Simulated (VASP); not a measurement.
Crystal: ZrC.

```
Zr C
1.0
     3.39148    0.00000    0.00000
    -1.69574    2.93710    0.00000
     0.00000    0.00000    5.29005
Zr C
2 2
Direct
  0.33333 0.66667 0.25000
  0.66667 0.33333 0.75000
  0.00000 0.00000 0.00000
  0.00000 0.00000 0.50000
```

* Program: VASP 6.6.1
* Task: relaxation of cell and atoms
* Functional: PBEsol
* Potentials or basis: VASP PAW PBE potentials, release 64 (Zr_sv, C)
* Cutoff: 600 eV
* k mesh: 14 × 14 × 8
* Occupations: fermi-dirac, width 0.05 eV
* Spin: no spin polarisation

At the start: pressure -7.6 GPa; volume 13.17 Å³/atom.

Question: Where does the relaxation end?

Answer: Over 5 steps the energy falls by 11.2 meV/atom and the volume is 12.72 Å³/atom (-3.5 %); space group P6_3/mmc (No. 194, to 0.1 Å) before and after.

The path:
```tsv
step	energy change (eV)	largest force (eV/Å)	pressure (GPa)	volume (Å³)
1	0.0000	0.0000	-7.63	52.69
2	0.0812	0.0000	14.99	48.05
3	-0.0446	0.0000	-0.13	50.91
4	-0.0446	0.0000	0.03	50.87
5	-0.0447	0.0000	0.03	50.87
```

Final structure:
```
Zr C
1.0
     3.35333    0.00000    0.00000
    -1.67667    2.90407    0.00000
     0.00000    0.00000    5.22360
Zr C
2 2
Direct
  0.33333 0.66667 0.25000
  0.66667 0.33333 0.75000
  0.00000 0.00000 0.00000
  0.00000 0.00000 0.50000
```

Caveat: the PAW data sets were made with another functional, which shifts forces and pressure a little.

Cost: the PBEsol cell relaxation behind this (4 atoms in its input) took 7.8 min of wall time on one MPI rank of virtual AMD Turin. Launch command: `mpirun -np 1 vasp_std > vasp.out`. The host was shared with other jobs, which can slow a run.
